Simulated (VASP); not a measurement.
A run of VASP 6.6.1:

File INCAR:

```
SYSTEM = CrSeS
PREC     = Accurate       ! precision mode
ENCUT    = 500            ! plane-wave cutoff, eV
EDIFF    = 1E-7           ! SCF threshold, eV
ISMEAR   = -1             ! smearing method
SIGMA    = 0.02           ! smearing width, eV
LREAL    = .FALSE.        ! projectors in reciprocal space
LASPH    = .TRUE.         ! aspherical terms in the spheres
NELM     = 120            ! most SCF steps
ALGO     = Normal         ! electronic algorithm
ISIF     = 3              ! what is computed and relaxed
LWAVE    = .FALSE.        ! write WAVECAR
LCHARG   = .FALSE.        ! write CHGCAR
LDIPOL   = .TRUE.       
IDIPOL   = 3            
DIPOL    = 0.5 0.5 0.297
GGA      = CA             ! functional
IBRION   = 2              ! ionic algorithm
NSW      = 80             ! ionic steps
EDIFFG   = -0.005         ! ionic threshold
GGA_COMPAT= .FALSE.      
NELMIN   = 4            
NELMDL   = -8
```

KPOINTS

```
regular mesh
0
G
  12 12 1
  0 0 0
```

The input POSCAR:

```
CrSeS
1.0
    3.1263625349      0.0000000000      0.0000000000
   -1.5631812675      2.7075093767      0.0000000000
    0.0000000000      0.0000000000     30.2576682784
Cr S Se
1 1 1
Direct
    0.3333333333      0.6666666667      0.2994968660
    0.6666666667      0.3333333333      0.3466627345
    0.6666666667      0.3333333333      0.2461761787
```

Potentials or basis: VASP PAW LDA potentials, release 64 (Cr_pv, S, Se).

The run is started by

```console
$ cat potpaw_LDA.64/Cr_pv/POTCAR potpaw_LDA.64/S/POTCAR potpaw_LDA.64/Se/POTCAR > POTCAR
$ mpirun -np 1 vasp_std > vasp.out
```

Hardware: 1 thread of Intel(R) Xeon(R) 6975P-C (Granite Rapids), with other jobs on the host.

Q: How long does it take, and how much memory?

A: Wall time 6.7 min on 1 thread of Intel(R) Xeon(R) 6975P-C (Granite Rapids) (shared host), peak memory 0.35 GiB. Counts: scf iterations 160, k points 19, ion steps 12.
